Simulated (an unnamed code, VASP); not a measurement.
# Two plane-wave programs on Na

File INCAR:

```
SYSTEM = Na
ALGO = Normal
EDIFF = 1E-7
ENCUT = 520
GGA = CA
ISIF = 2
ISMEAR = -1
LASPH = .True.
LCHARG = .False.
LREAL = .False.
LWAVE = .False.
NBANDS = 18
NELM = 100
PREC = Accurate
SIGMA = 0.1
```

The input KPOINTS:

```
k-points
0
Gamma
  7 7 10
  0 0 0
```

Contents of POSCAR:

```
Na
1.0
    5.6561573407      0.0000000000      0.0000000000
   -2.8280786704      4.8983759449      0.0000000000
    0.0000000000      0.0000000000      3.3445763559
Na
3
Direct
    1.0000000000      1.0000000000      0.0000000000
    0.3333333333      0.6666666667      0.5000000000
    0.6666666667      0.3333333333      0.5000000000
```

Input for the unnamed code:

```yaml
crystal:
  lattice:
    - [5.6561573407, 0.0, 0.0]
    - [-2.8280786704, 4.8983759449, 0.0]
    - [0.0, 0.0, 3.3445763559]
  atoms:
    - { symbol: Na, position: [1.0, 1.0, 0.0] }
    - { symbol: Na, position: [0.3333333333, 0.6666666667, 0.5] }
    - { symbol: Na, position: [0.6666666667, 0.3333333333, 0.5] }
hamiltonian:
  xc: lda
  pseudopotentials:
    kind: paw
    paw:
      Na: "pseudopotentials/Na.paw"
basis:
  ecutwfc: 420
  fft_grid_basis: typed
kpoints:
  mp_grid: { grid: [7, 7, 10], shift: [0, 0, 0] }
magnetization:
  spin_polarized: false
scf:
  occupations: { method: fermi_dirac, width: 0.1 }
  lower_state_search: "off"
output:
  stress: true
```

Alike in both runs: task single point; functional LDA; k mesh 7 × 7 × 10; occupations fermi-dirac, width 0.1 eV; no spin polarisation.

|  | VASP | unnamed code |
| --- | --- | --- |
| version | VASP 6.6.1 | unnamed code |
| potentials or method | VASP PAW LDA potentials, release 64 (Na_pv), cutoff 520 eV | plane waves (420 eV) with PAW, scalar-relativistic |
| valence electrons in the cell | 21 | 27 |

```tsv
	VASP	unnamed code	unnamed code less VASP
pressure (GPa)	0.9	0.9	+0.02
traceless stress, the component that is largest in VASP (GPa)	0.13	0.13	-0.003
```

LDA's correlation is that of Perdew and Zunger in VASP and of Perdew and Wang (1992) in the unnamed code. VASP's potentials hold 21 valence electrons a cell and the unnamed code's 27, so a difference there can come from the potentials and not from the codes.
